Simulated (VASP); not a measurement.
Here is a VASP 6.6.1 calculation.

The input INCAR:

```
SYSTEM = Ge
PREC     = Accurate       ! precision mode
ENCUT    = 600            ! plane-wave cutoff, eV
EDIFF    = 1E-6           ! SCF threshold, eV
ISMEAR   = -1             ! smearing method
SIGMA    = 0.1            ! smearing width, eV
LREAL    = .False.        ! projectors in reciprocal space
LASPH    = .True.         ! aspherical terms in the spheres
NELM     = 100            ! most SCF steps
ALGO     = Normal         ! electronic algorithm
ISIF     = 3              ! what is computed and relaxed
LWAVE    = .False.        ! write WAVECAR
LCHARG   = .False.        ! write CHGCAR
GGA      = PE             ! functional
IBRION   = 2              ! ionic algorithm
NSW      = 32             ! ionic steps
EDIFFG   = -0.005         ! ionic threshold
PSTRESS  = 3900.0
```

File KPOINTS:

```
Automatic mesh
0
Gamma
  20 20 19
  0 0 0
```

The input POSCAR:

```
Ge
1.0
    2.1734697746      0.0000000000      0.0000000000
   -1.0867348873      1.8822800391      0.0000000000
    0.0000000000      0.0000000000      2.0379539555
Ge
1
Direct
    0.0000000000      0.0000000000      0.0000000000
```

Potentials or basis: VASP PAW PBE potentials, release 64 (Ge_d).

Run with:

```console
$ cat potpaw_PBE.64/Ge_d/POTCAR > POTCAR
$ mpirun -np 1 vasp_std > vasp.out
```

(1) Estimate the space group after relaxing (to 0.1 Å).

(2) Predict the relaxed cell.

(3) What does it give for the band gap on the k mesh?

## Answers

(1) P6/mmm (No. 191).

(2) a = 2.174 Å, b = 2.174 Å, c = 2.041 Å, α = 90.00°, β = 90.00°, γ = 120.00°.

(3) zero (bands 7 and 8 overlap by 18.50 eV).

Caveat: the cell is relaxed towards a set pressure, so the run minimises the enthalpy, not the energy.

Timing: the PBE cell relaxation behind this took 4.3 min (wall time) on one MPI rank of virtual AMD Turin. The host was shared, so the time is rough.
